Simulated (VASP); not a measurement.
Wanted: the native input for a VASP 6.6.1 run.

| Property | Result |
| --- | --- |
| Task | single point |
| Functional | PBE |
| Potentials or basis | VASP PAW PBE potentials, release 64 (I) |
| Cutoff | 520 eV |
| k mesh | 37 × 37 × 37 |
| Occupations | fermi-dirac, width 0.0612256 eV |
| Spin | no spin polarisation |
| Dipole correction | no |
| Further INCAR settings | ALGO = Normal; EDIFF = 1e-06; NBANDS = 10 |

The structure of I lies in POSCAR:

```
I
1.0
   -2.1205183481      2.1205183481      2.1205183481
    2.1205183481     -2.1205183481      2.1205183481
    2.1205183481      2.1205183481     -2.1205183481
I
1
Direct
    0.0000000000      0.0000000000      0.0000000000
```

One way to write it, as run:

INCAR

```
SYSTEM = I
  PREC = Accurate
  ENCUT = 520
  EDIFF = 1E-6
  ISMEAR = -1
  SIGMA = 0.06122561905347299
  LREAL = .False.
  LASPH = .True.
  NELM = 80
  ALGO = Normal
  ISIF = 2
  LWAVE = .False.
  LCHARG = .True.
  GGA = PE
  LELF = .True.
  LVHAR = .True.
  NBANDS = 10
```

KPOINTS

```
regular mesh
0
Gamma
  37 37 37
  0 0 0
```

Potentials or basis: VASP PAW PBE potentials, release 64 (I).

Run with:

```console
$ cat potpaw_PBE.64/I/POTCAR > POTCAR
$ mpirun -np 1 vasp_std > vasp.out
```

Results of the run:

```
Pressure               : -1.2 GPa
Band gap on the k mesh : zero (an odd number of electrons rules out a gap without spin polarisation)
```

Caveat: spin-orbit coupling is left out, which moves the levels of the heavy elements; an odd number of electrons without spin polarisation forces a metal; a magnetic or distorted state may lie lower.

It took 3.9 min on 1 thread of Oxide Virtual Turin-like Processor, with other jobs on the host, peak memory 0.51 GiB.
